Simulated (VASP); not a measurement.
Set up this calculation in VASP 6.6.1, as the native input.

* Task: single point
* Functional: PBE
* Potentials or basis: VASP PAW PBE potentials, release 64 (Ga_d, Te, S)
* Cutoff: 500 eV
* k mesh: 3 × 3 × 3
* Occupations: gaussian, width 0.1 eV
* Spin: no spin polarisation
* Dipole correction: no
* Further INCAR settings: ALGO = Normal; EDIFF = 1e-06; NBANDS = 26

The structure of GaTe3S lies in POSCAR:

```
GaTe3S
1.0
    4.5468547160      2.6251277954      2.1178169699
   -4.5468547160      2.6251277954      2.1178169699
    0.0000000000     -5.2502555874      2.1178169742
Ga Te S
1 3 1
Direct
    0.7197285746      0.7197285746      0.7197285746
    0.4008904386      0.4008904386      0.8685171791
    0.4008904386      0.8685171791      0.4008904386
    0.8685171791      0.4008904386      0.4008904386
    1.0659733892      1.0659733892      1.0659733892
```

The cell was generated, and may not be a known phase.

The input as run:

INCAR

```
ALGO     = Normal         # electronic algorithm
EDIFF    = 1E-6           # SCF threshold, eV
ENCUT    = 500            # plane-wave cutoff, eV
GGA      = PE             # functional
GGA_COMPAT= False        
ISIF     = 2              # what is computed and relaxed
ISMEAR   = 0              # smearing method
LASPH    = True           # aspherical terms in the spheres
LCHARG   = True           # write CHGCAR
LELF     = True           # ELF
LREAL    = False          # projectors in reciprocal space
LVHAR    = True         
LWAVE    = False          # write WAVECAR
NBANDS   = 26             # bands
NELM     = 120            # most SCF steps
PREC     = Accurate       # precision mode
SIGMA    = 0.1            # smearing width, eV
```

KPOINTS

```
k-points
0
Gamma
  3 3 3
```

Potentials or basis: VASP PAW PBE potentials, release 64 (Ga_d, Te, S).

Run with:

```console
$ cat potpaw_PBE.64/Ga_d/POTCAR potpaw_PBE.64/Te/POTCAR potpaw_PBE.64/S/POTCAR > POTCAR
$ mpirun -np 1 vasp_std > vasp.out
```

Results of the run:

| Item | Value |
| --- | --- |
| Pressure | 0.0 GPa |
| Largest force | 0.036 eV/Å |
| Band gap on the k mesh | zero (an odd number of electrons rules out a gap without spin polarisation) |

Caveat: the k points lie up to 0.42 Å⁻¹ apart, too coarse for converged energies and pressures of a metal; spin-orbit coupling is left out, which moves the levels of the heavy elements; an odd number of electrons without spin polarisation forces a metal; a magnetic or distorted state may lie lower.

Run time: 33 s on 1 thread of Intel Xeon 8481C, with other jobs on the host, peak memory 0.26 GiB.
